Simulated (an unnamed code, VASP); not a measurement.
**SiGe in VASP and in the unnamed code**

```
CELL_PARAMETERS angstrom
4.00184 0.00000 0.00000
-2.00092 3.46570 0.00000
0.00000 0.00000 6.61062
ATOMIC_POSITIONS crystal
Si 0.66667 0.33333 0.87455
Si 0.33333 0.66667 0.37455
Ge 0.66667 0.33333 0.52373
Ge 0.33333 0.66667 0.02373
```

Alike in both runs: task single point; functional PBEsol; k mesh 12 × 12 × 6; occupations gaussian, width 0.03 eV; no spin polarisation.

```csv
,VASP,unnamed code
version,VASP 6.6.1,unnamed code
potentials or method,"VASP PAW PBE potentials, release 64 (Si, Ge_d)","scalar-relativistic, plane waves, PAW"
plane-wave cutoff (eV),520,420
valence electrons in the cell,36,36
```

The unnamed code gave:

* gap on the k mesh at the Fermi level (eV): none
* pressure (GPa): -4.7
* traceless stress, the component that is largest in VASP (GPa): 4.75
* rms of the force components (eV/Å): 1.112

What did VASP give for the same quantities?

gap on the k mesh at the Fermi level (eV): none; pressure (GPa): -4.7; traceless stress, the component that is largest in VASP (GPa): 4.73; rms of the force components (eV/Å): 1.110.

VASP's potentials were made for PBE, not for PBEsol, and the unnamed code warns of the same on its side. Atom by atom the forces differ by 0.002 eV/Å (rms over components). A gap of «none» marks a metal or a gap that the smearing closes. With one functional, cell and mesh, what is left measures potentials, basis and numerics.

How long it took:

|  | VASP | unnamed code |
| --- | --- | --- |
| wall time | not given | 16 s |
| run on | 1 core | 1 thread |
| processor | Intel Xeon 8259CL | Intel Xeon Platinum 8259CL (Skylake/Cascade Lake) |
| launch command | `mpirun -np 1 vasp_std > vasp.out` | `dft run input.yaml --threads 1 --pin off --max-ram 2048MiB --backend cpu --events-out ev --progress --plain --runs-dir out` |

Each run was timed once on a shared host, so it is rough. A time includes anything else that the run computed. The unnamed code was a development build. These times show the scale of the cost.
